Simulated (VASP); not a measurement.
A run of VASP 6.6.1 is set up as follows.

INCAR

```
SYSTEM = Ni
PREC = Accurate ; ENCUT = 600
EDIFF = 1E-6 ; ISMEAR = 0
SIGMA = 0.1 ; LREAL = .FALSE.
LASPH = .TRUE. ; NELM = 200
ALGO = Normal ; ISIF = 2
LWAVE = .FALSE. ; LCHARG = .FALSE.
ISPIN = 2 ; MAGMOM = 1
LORBIT = 11 ; LMAXMIX = 4
GGA = CA ; NBANDS = 15
GGA_COMPAT = .FALSE.
```

Contents of KPOINTS:

```
regular mesh
0
G
  8 8 8
  0 0 0
```

POSCAR

```
Ni
1.0
   -1.3967612206      1.3967612206      1.3967612206
    1.3967612206     -1.3967612206      1.3967612206
    1.3967612206      1.3967612206     -1.3967612206
Ni
1
Direct
    0.0000000000      0.0000000000      0.0000000000
```

Potentials or basis: VASP PAW LDA potentials, release 64 (Ni).

The run is started by

```bash
$ cat potpaw_LDA.64/Ni/POTCAR > POTCAR
$ mpirun -np 1 vasp_std > vasp.out
```

(1) What does it give for the site moments?

(2) Estimate the pressure.

(3) Predict the net moment.

Results:

(1) Ni +0.53 μB.

(2) -15.3 GPa.

(3) 0.53 μB per cell.

Caveat: the k points lie up to 0.40 Å⁻¹ apart.

The LDA single point behind this needed 15 s (wall time) on one MPI rank of Intel Xeon 8481C. The host was shared with other jobs, which can slow a run.
